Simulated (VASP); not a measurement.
# Pd (Fm-3m) in VASP: a series of runs

Pd is run at these levels: PBEsol; tasks: single point, relaxation of volume and atoms at fixed shape.

All numbers are computed with VASP 6.6.1; they aren't measurements. Logs are shortened: lines on timing, memory, paths and dates and some standing lists are left out, and cuts for length are marked.

## 1. The cell of the first run

Symmetry: Fm-3m, No. 225, cubic system. Conventional cell: a = 3.880 Å, b = 3.880 Å, c = 3.880 Å, α = 90.00°, β = 90.00°, γ = 90.00°. Pd (site symmetry m-3m) has 12 Pd at 2.74 Å within 3.6 Å.

## 2. Single point, PBEsol

INCAR reads:

```
PREC = Accurate
ENCUT = 520
EDIFF = 1E-7
ISMEAR = -1
SIGMA = 0.1
LREAL = F
LASPH = T
NELM = 80
ALGO = Normal
ISIF = 2
LWAVE = F
LCHARG = F
GGA = PS
NBANDS = 11
```

KPOINTS reads:

```
Automatic mesh
0
Gamma
  11 11 11
```

POSCAR reads:

```
Pd
1.0
    0.0000000000      1.9400521845      1.9400521845
    1.9400521845      0.0000000000      1.9400521845
    1.9400521845      1.9400521845      0.0000000000
Pd
1
Direct
    0.0000000000      0.0000000000      0.0000000000
```

Potentials or basis: VASP PAW PBE potentials, release 64 (Pd).

On the command line:

```sh
$ cat potpaw_PBE.64/Pd/POTCAR > POTCAR
$ mpirun -np 1 vasp_std > vasp.out
```

OUTCAR:

```text
PREC = Accurate
   ENCUT = 520
   EDIFF = 1E-7
   ISMEAR = -1
   LREAL = F
   LASPH = T
   NELM = 80
   ISIF = 2
   GGA = PS

 ion  position               nearest neighbor table
   1  0.000  0.000  0.000-

  LATTYP: Found a face centered cubic cell.
 ALAT       =     3.8801043690

  Lattice vectors:

 A1 = (   0.0000000000,   1.9400521845,   1.9400521845)
 A2 = (   1.9400521845,   0.0000000000,   1.9400521845)
 A3 = (   1.9400521845,   1.9400521845,   0.0000000000)

Analysis of symmetry for initial positions (statically):
=====================================================================
 Subroutine PRICEL returns:
 Original cell was already a primitive cell.

 Routine SETGRP: Setting up the symmetry group for a
 face centered cubic supercell.

 Subroutine GETGRP returns: Found 48 space group operations
 (whereof 48 operations were pure point group operations)
 out of a pool of 48 trial point group operations.

The static configuration has the point symmetry O_h .

Analysis of symmetry for dynamics (positions and initial velocities):
=====================================================================
 Subroutine PRICEL returns:
 Original cell was already a primitive cell.

 Routine SETGRP: Setting up the symmetry group for a
 face centered cubic supercell.

 Subroutine GETGRP returns: Found 48 space group operations
 (whereof 48 operations were pure point group operations)
 out of a pool of 48 trial point group operations.

The dynamic configuration has the point symmetry O_h .

 Subroutine INISYM returns: Found 48 space group operations
 (whereof 48 operations are pure point group operations),
 and found     1 'primitive' translations

----------------------------------------------------------------------------------------

                                     Primitive cell

  volume of cell :      14.6039

  direct lattice vectors                    reciprocal lattice vectors
     0.000000000  1.940052185  1.940052185    -0.257725026  0.257725026  0.257725026
     1.940052185  0.000000000  1.940052185     0.257725026 -0.257725026  0.257725026
     1.940052185  1.940052185  0.000000000     0.257725026  0.257725026 -0.257725026

  length of vectors
     2.743648111  2.743648111  2.743648111     0.446392840  0.446392840  0.446392840

  position of ions in fractional coordinates (direct lattice)
     0.000000000  0.000000000  0.000000000

  ion indices of the primitive-cell ions
   primitive index   ion index
                 1           1

----------------------------------------------------------------------------------------

 KPOINTS: Automatic mesh

Automatic generation of k-mesh.
 Grid dimensions read from file:
 generate k-points for:   11   11   11

 Generating k-lattice:

  Cartesian coordinates                     Fractional coordinates (reciprocal lattice)
    -0.023429548  0.023429548  0.023429548     0.090909091  0.000000000  0.000000000
     0.023429548 -0.023429548  0.023429548     0.000000000  0.090909091  0.000000000
     0.023429548  0.023429548 -0.023429548     0.000000000  0.000000000  0.090909091

  Length of vectors
     0.040581167  0.040581167  0.040581167

  Shift w.r.t. Gamma in fractional coordinates (k-lattice)
     0.000000000  0.000000000  0.000000000

 Subroutine IBZKPT returns following result:
 ===========================================

 Found     56 irreducible k-points:

 Following reciprocal coordinates:
            Coordinates               Weight
  0.000000  0.000000  0.000000      1.000000
  0.090909  0.000000  0.000000      8.000000
  0.181818  0.000000  0.000000      8.000000
  0.272727  0.000000  0.000000      8.000000
  0.363636  0.000000  0.000000      8.000000
  0.454545  0.000000  0.000000      8.000000
[... 16 lines left out ...]
 -0.272727  0.181818  0.000000     24.000000
 -0.181818  0.181818  0.000000     12.000000
 [... further k-points ...]
   k-points           NKPTS =     56   k-points in BZ     NKDIM =     56   number of bands    NBANDS=     11
   number of dos      NEDOS =    301   number of ions     NIONS =      1
   total plane-waves  NPLWV =   8000
   dimension x,y,z NGX =    20 NGY =   20 NGZ =   20
   dimension x,y,z NGXF=    40 NGYF=   40 NGZF=   40
   ions per type =               1
   NGX,Y,Z   is equivalent  to a cutoff of  12.12, 12.12, 12.12 a.u.
   NGXF,Y,Z  is equivalent  to a cutoff of  24.24, 24.24, 24.24 a.u.
 SYSTEM =  unknown system
   PREC   = accura    normal or accurate (medium, high low for compatibility)
   ISTART =      0    job   : 0-new  1-cont  2-samecut
   ICHARG =      2    charge: 1-file 2-atom 10-const
   ISPIN  =      1    spin polarized calculation?
   LNONCOLLINEAR =      F non collinear calculations
   LSORBIT =      F    spin-orbit coupling
   LASPH  =      T    aspherical Exc in radial PAW
   ENCUT  =  520.0 eV  38.22 Ry    6.18 a.u.   5.10  5.10  5.10*2*pi/ulx,y,z
   NELM   =     80;   NELMIN=  2; NELMDL= -5     # of ELM steps
   EDIFF  = 0.1E-06   stopping-criterion for ELM
   LREAL  =      F    real-space projection
   EDIFFG = 0.1E-05   stopping-criterion for IOM
   NSW    =      0    number of steps for IOM
   IBRION =     -1    ionic relax: 0-MD 1-quasi-New 2-CG
   NFREE  =      0    steps in history (QN), initial steepest desc. (CG)
   ISIF   =      2    stress and relaxation
   ISYM   =      2    0-nonsym 1-usesym 2-fastsym
   POTIM  = 0.5000    time-step for ionic-motion
   TEBEG  =    0.0;   TEEND  =   0.0 temperature during run
   PSTRESS=    0.0 pullay stress
   NELECT =      10.0000    total number of electrons
   NUPDOWN=      -1.0000    fix difference up-down
   EMIN   =  10.00;   EMAX   =-10.00  energy-range for DOS
   EFERMI =   0.00;   METHOD = LEGACY
   ISMEAR =    -1;   SIGMA  =   0.10  broadening in eV -4-tet -1-fermi 0-gaus
   EFERMI_NEDOS =   21; number of points for ismear=-14 and -15
   IALGO  =     38    algorithm
   IMIX   =      4    mixing-type and parameters
     AMIX     =   0.40;   BMIX     =  1.00
     AMIX_MAG =   1.60;   BMIX_MAG =  1.00
  volume/ion in A,a.u.               =      14.60        98.55
  Fermi-wavevector in a.u.,A,eV,Ry     =   1.442950  2.726781 28.328772  2.082106
  Thomas-Fermi vector in A             =   2.561413
   LORBIT       =      0    0 simple, 1 ext, 2 COOP (PROOUT), +10 PAW based schemes
   GGA     = PS    functional components
   LHFCALC =     F    Hartree Fock is set to
   AEXX    =    0.0000 exact exchange contribution
   IVDW    =     0    specifies the selected vdW correction
   LEPSILON=     F    determine dielectric tensor
   LRPA    =     F    only Hartree local field effects (RPA)
 non-spin polarized calculation
  energy-cutoff  :      520.00
  volume of cell :       14.60
 maximum number of plane-waves:       411
   NGX = 11   NGY = 11   NGZ = 11

 number of electron      10.0000001 magnetization

 Free energy of the ion-electron system (eV)
  ---------------------------------------------------
  ext. energy  EPLUGINS =         0.00000000
  ---------------------------------------------------
  free energy    TOTEN  =        -5.98379542 eV

  energy without entropy =       -5.91354587  energy(sigma->0) =       -5.94867065

 E-fermi :   9.8294     XC(G=0): -13.4420

 val. band max:        9.8250080752   @ k =   0.4545   0.1818   0.0000
 cond. band min:       9.8708608001   @ k =   0.3636   0.2727   0.0909
 fundamental gap:      0.0458527249
 Fermi energy:         9.8294142872

 k-point     1 :       0.0000    0.0000    0.0000
  band No.  band energies     occupation
      1       2.4719      2.00000
      2       6.8943      2.00000
      3       6.8943      2.00000
      4       6.8943      2.00000
      5       8.5507      1.99999
      6       8.5507      1.99999
      7      26.9224      0.00000
      8      31.7463      0.00000
      9      31.7463      0.00000
     10      31.7463      0.00000
     11      35.8567      0.00000

 k-point     2 :       0.0909    0.0000    0.0000
  band No.  band energies     occupation
      1       2.7713      2.00000
      2       6.7908      2.00000
      3       6.9959      2.00000
      4       6.9959      2.00000
      5       8.5046      2.00000
      6       8.5046      2.00000
      7      27.2255      0.00000
      8      30.0327      0.00000
      9      32.0947      0.00000
     10      32.0947      0.00000
     11      35.9302      0.00000

 k-point     3 :       0.1818    0.0000    0.0000
  band No.  band energies     occupation
      1       3.5609      2.00000
      2       6.6393      2.00000
      3       7.1802      2.00000
      4       7.1802      2.00000
      5       8.4979      2.00000
      6       8.4979      2.00000
      7      26.6545      0.00000
      8      28.1908      0.00000
      9      32.9705      0.00000
     10      32.9705      0.00000
     11      35.8186      0.00000

 k-point     4 :       0.2727    0.0000    0.0000
  band No.  band energies     occupation
      1       4.3206      2.00000
      2       7.0453      2.00000
      3       7.1671      2.00000
      4       7.1671      2.00000
      5       8.8123      1.99992
      6       8.8123      1.99992
      7      23.5021      0.00000
      8      27.8241      0.00000
      9      33.4322      0.00000
     10      33.4322      0.00000
     11      35.6886      0.00000
[... 239 lines left out ...]
 k-point    22 :      -0.3636    0.1818    0.0000
  band No.  band energies     occupation
      1       5.1726      2.00000
      2       6.4207      2.00000
      3       7.4833      2.00000
      4       7.4989      2.00000
      5       9.2124      1.99583
      6      12.8711      0.00000
      7      18.7022      0.00000
      8      25.0265      0.00000
      9      28.7282      0.00000
     10      30.4667      0.00000
     11      35.9400      0.00000

 k-point    23 :      -0.2727    0.1818    0.0000
  band No.  band energies     occupation
      1       5.3473      2.00000
      2       6.5160      2.00000
      3       6.8917      2.00000
      4       7.6197      2.00000
      5       8.5067      2.00000
      6      11.2438      0.00000
      7      21.9073      0.00000
      8      25.0518      0.00000
      9      29.4470      0.00000
     10      32.8151      0.00000
     11      34.3873      0.00000

 k-point    24 :      -0.1818    0.1818    0.0000
  band No.  band energies     occupation
      1       4.9775      2.00000
      2       6.1905      2.00000
      3       7.0956      2.00000
      4       7.8228      2.00000
      5       7.8780      2.00000
      6       9.9489      0.46491
      7      24.8712      0.00000
      8      25.8484      0.00000
      9      30.9799      0.00000
     10      32.3489      0.00000
     11      34.9424      0.00000

 [... further k-points ...]

------------------------ aborting loop because EDIFF is reached ----------------------------------------

  FORCE on cell =-STRESS in cart. coord.  units (eV):
  Direction    XX          YY          ZZ          XY          YZ          ZX
  --------------------------------------------------------------------------------------
  -------------------------------------------------------------------------------------
  Total       -0.0311379     -0.0311379     -0.0311379      0.0000000      0.0000000     -0.0000000
  in kB       -3.4160967     -3.4160967     -3.4160967      0.0000000      0.0000000     -0.0000000
  external PRESSURE =      -3.4160967 kB  Pullay stress =       0.0000000 kB

 VOLUME and BASIS-vectors are now :
 -----------------------------------------------------------------------------
  energy-cutoff  :      520.00
  volume of cell :       14.60
      direct lattice vectors                 reciprocal lattice vectors
     0.000000000  1.940052185  1.940052185    -0.257725026  0.257725026  0.257725026
     1.940052185  0.000000000  1.940052185     0.257725026 -0.257725026  0.257725026
     1.940052185  1.940052185  0.000000000     0.257725026  0.257725026 -0.257725026

 POSITION                                       TOTAL-FORCE (eV/Angst)
 -----------------------------------------------------------------------------------
      0.00000      0.00000      0.00000        -0.000000      0.000000     -0.000000
 -----------------------------------------------------------------------------------
    total drift:                                0.000000      0.000000      0.000000

  FREE ENERGIE OF THE ION-ELECTRON SYSTEM (eV)
  ---------------------------------------------------
  free  energy   TOTEN  =        -5.9837954244 eV

  energy  without entropy=       -5.9135458700  energy(sigma->0) =       -5.94867065
```

It took 5.1 s on 1 thread of Intel Xeon Platinum 8488C (Sapphire Rapids), shared host; peak memory 0.12 GiB.

What came out:

```yaml
Free_energy: -5.9838 eV
Pressure: -0.3 GPa
Band_gap_on_the_k_mesh: zero (bands 5 and 6 overlap by 1.53 eV)
```

Caveat: the PAW data sets were made with another functional, which shifts forces and pressure a little.

## 3. Relaxation of volume and atoms at fixed shape, PBEsol

This run uses another cell than the first one, of 14.75 Å³/atom.

INCAR reads:

```
PREC = Accurate
ENCUT = 600
EDIFF = 1E-6
ISMEAR = -1
SIGMA = 0.1
LREAL = F
LASPH = T
NELM = 100
ALGO = Normal
ISIF = 8
LWAVE = F
LCHARG = F
GGA = PS
IBRION = 2
NSW = 80
EDIFFG = -0.01
```

KPOINTS is that of step 2.

POSCAR reads:

```
Pd
1.0
    0.0000000000      1.9465000000      1.9465000000
    1.9465000000      0.0000000000      1.9465000000
    1.9465000000      1.9465000000      0.0000000000
Pd
1
Direct
    0.0000000000      0.0000000000      0.0000000000
```

Potentials or basis: VASP PAW PBE potentials, release 64 (Pd).

On the command line:

```sh
$ cat potpaw_PBE.64/Pd/POTCAR > POTCAR
$ mpirun -np 1 vasp_std > vasp.out
```

It took 8.6 s on 1 thread of Intel Xeon Platinum 8488C (Sapphire Rapids), shared host; peak memory 0.14 GiB.

It converged, with:

```
Free energy                           : -5.9843 eV
Relaxed volume                        : 14.58 Å³/atom
Relaxed cell                          : a = 2.742 Å, b = 2.742 Å, c = 2.742 Å, α = 60.00°, β = 60.00°, γ = 60.00°
Space group after relaxing (to 0.1 Å) : Fm-3m (No. 225)
Energy gained by relaxing             : 1.3 meV/atom
Ionic steps                           : 3
Pressure after relaxing               : -0.1 GPa
Band gap on the k mesh                : zero (bands 5 and 6 overlap by 1.54 eV)
```

The path:
| step | energy change (eV) | largest force (eV/Å) | pressure (GPa) | volume (Å³) |
| --- | --- | --- | --- | --- |
| 1 | 0.0000 | 0.0000 | -2.31 | 14.75 |
| 2 | 0.0022 | 0.0000 | 3.93 | 14.30 |
| 3 | -0.0013 | 0.0000 | -0.06 | 14.58 |

Final structure:
```yaml
crystal:
  lattice:
    - [0.00000, 1.93906, 1.93906]
    - [1.93906, 0.00000, 1.93906]
    - [1.93906, 1.93906, 0.00000]
  atoms:
    - { symbol: Pd, position: [0.00000, 0.00000, 0.00000] }
```

Levels at points of the mesh, in eV from the Fermi level:
| k point | band 3 | band 4 | band 5 | band 6 | band 7 | band 8 |
| --- | --- | --- | --- | --- | --- | --- |
| (0.00, 0.00, 0.00) | -2.94 | -2.94 | -1.28 | -1.28 | 17.09 | 21.93 |

Caveat: the PAW data sets were made with another functional, which shifts forces and pressure a little.

The gap in the log of VASP goes by the Fermi energy; the results here count the filled bands.